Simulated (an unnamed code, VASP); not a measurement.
ScAl: VASP beside the unnamed code

```
Sc Al
1.0
     1.64536   -5.50863    0.00000
     1.64536    5.50863    0.00000
     0.00000    0.00000    4.33681
Sc Al
2 2
Direct
  0.83726 0.16274 0.25000
  0.16274 0.83726 0.75000
  0.56960 0.43040 0.25000
  0.43040 0.56960 0.75000
```

Alike in both runs: functional PBEsol; k mesh 14 × 14 × 10; occupations gaussian, width 0.1 eV; no spin polarisation.

The unnamed code relaxed the structure, and its values are those at the end. VASP's run is a single point on that final structure, the one shown.

|  | VASP | unnamed code |
| --- | --- | --- |
| version | VASP 6.6.1 | unnamed code |
| potentials or method | VASP PAW PBE potentials, release 64 (Sc_sv, Al) | scalar-relativistic, plane waves, PAW |
| plane-wave cutoff (eV) | 520 | 420 |
| valence electrons in the cell | 28 | 28 |

```tsv
	VASP	unnamed code	unnamed code less VASP
gap on the k mesh at the Fermi level (eV)	none	none	-
pressure (GPa)	0.1	0.0	-0.11
```

VASP's potentials were made for PBE, not for PBEsol. A gap of «none» marks a metal or a gap that the smearing closes. The functional is the same, so the differences come from potentials, cutoffs and numerics.

Run times:

- unnamed code: 123 s of wall time on 1 thread of an Intel Xeon Platinum 8375C (Ice Lake), started by `dft run input.yaml --threads 1 --pin off --max-ram 2560MiB --backend cpu --events-out ev --progress --plain --runs-dir out`.

Each time is that of a single run on a host shared with other jobs, which can slow it. The unnamed code's time covers its whole relaxation, of 4 steps. The unnamed code was a development build. These times show the scale of the cost.
